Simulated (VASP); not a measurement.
Write the native input for VASP 6.6.1 that does the following.

```
Task                   : single point
Functional             : PBE
Potentials or basis    : VASP PAW PBE potentials, release 64 (Mo_sv, N_h)
Cutoff                 : 1000 eV
k mesh                 : 6 × 6 × 1
Occupations            : gaussian, width 0.1 eV
Spin                   : no spin polarisation
Dipole correction      : yes
Further INCAR settings : ALGO = Normal; EDIFF = 1e-06; NBANDS = 57; NELMDL = -8
```

The structure of Mo3N lies in POSCAR:

```
Mo3N
1.0
    4.4695765303      0.0000000000      0.0000000000
   -2.2347882651      3.8707668194      0.0000000000
    0.0000000000      0.0000000000     20.8595667262
Mo N
6 2
Direct
    0.6666666667      0.3333333333      0.1917585371
    0.3333333333      0.6666666667      0.2354961900
    0.0000000000      0.0000000000      0.2792338429
    0.6666666667      0.3333333333      0.3191171057
    0.3333333333      0.6666666667      0.3580407041
    0.0000000000      0.0000000000      0.3959606081
    0.6666666667      0.3333333333      0.5964600487
    0.6666666667      0.3333333333      0.6493092959
```

One way to write it, as run:

INCAR

```
PREC = Accurate ; ENCUT = 1000
EDIFF = 1E-6 ; ISMEAR = 0
SIGMA = 0.1 ; LREAL = F
LASPH = T ; NELM = 120
ALGO = Normal ; ISIF = 2
LWAVE = F ; LCHARG = T
LDIPOL = T ; IDIPOL = 3
DIPOL = 0.5 0.5 0.378 ; GGA = PE
LELF = T ; LVHAR = T
LVACPOTAV = T ; NBANDS = 57
GGA_COMPAT = F ; NELMDL = -8
```

KPOINTS

```
regular mesh
0
Gamma
  6 6 1
```

Potentials or basis: VASP PAW PBE potentials, release 64 (Mo_sv, N_h).

The run is started by

```bash
$ cat potpaw_PBE.64/Mo_sv/POTCAR potpaw_PBE.64/N_h/POTCAR > POTCAR
$ mpirun -np 1 vasp_std > vasp.out
```

Results of the run:

```yaml
Largest_force: 1.440 eV/Å
Band_gap_on_the_k_mesh: zero (bands 47 and 48 overlap by 0.11 eV)
```

Run time: 26 min on 1 thread of AMD EPYC 7R43 64-Core Processor (Zen 3), on a shared host, peak memory 1 GiB.
